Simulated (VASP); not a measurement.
Set up this calculation in VASP 6.6.1, as the native input.

* Task: electric field gradients
* Functional: PBE
* Potentials or basis: VASP PAW PBE potentials, release 64 (Nb_sv)
* Cutoff: 400 eV
* k mesh: 13 × 13 × 13
* Occupations: fermi-dirac, width 0.08 eV
* Spin: no spin polarisation
* Dipole correction: no
* Further INCAR settings: ALGO = Normal; EDIFF = 1e-08; NBANDS = 12

The structure of Nb lies in POSCAR:

```
Nb
1.0
    0.0000000000      2.1361500000      2.1150000000
    2.1361500000      0.0000000000      2.1150000000
    2.1361500000      2.1361500000      0.0000000000
Nb
1
Direct
    0.0000000000      0.0000000000      0.0000000000
```

This cell differs from its parent crystal: equal xx and yy strain of +1 %.

One way to write it, as run:

INCAR

```
PREC     = Accurate       # precision mode
ENCUT    = 400            # plane-wave cutoff, eV
EDIFF    = 1E-8           # SCF threshold, eV
ISMEAR   = -1             # smearing method
SIGMA    = 0.08           # smearing width, eV
LREAL    = False          # projectors in reciprocal space
LASPH    = True           # aspherical terms in the spheres
NELM     = 120            # most SCF steps
ALGO     = Normal         # electronic algorithm
ISIF     = 2              # what is computed and relaxed
LWAVE    = False          # write WAVECAR
LCHARG   = False          # write CHGCAR
GGA      = PE             # functional
LEFG     = True         
NBANDS   = 12             # bands
GGA_COMPAT= False
```

KPOINTS

```
Automatic mesh
0
Gamma
  13 13 13
```

Potentials or basis: VASP PAW PBE potentials, release 64 (Nb_sv).

Launch:

```console
$ cat potpaw_PBE.64/Nb_sv/POTCAR > POTCAR
$ mpirun -np 1 vasp_std > vasp.out
```

Results of the run:

| Quantity | Value |
| --- | --- |
| Pressure | -5.0 GPa |
| Band gap on the k mesh | zero (an odd number of electrons rules out a gap without spin polarisation) |
| Largest electric field gradient by atom | Nb +5.5 V/Å² |

Caveat: the cell differs from its parent crystal (equal xx and yy strain of +1 %); the cell stands under tension; without QUAD_EFG the Cq values of the log hold for a quadrupole moment of 1 mb, not for the nuclei.

Wall time 29 s on 1 thread of AMD EPYC 7R43 64-Core Processor (Zen 3) (shared host), peak memory 0.11 GiB.
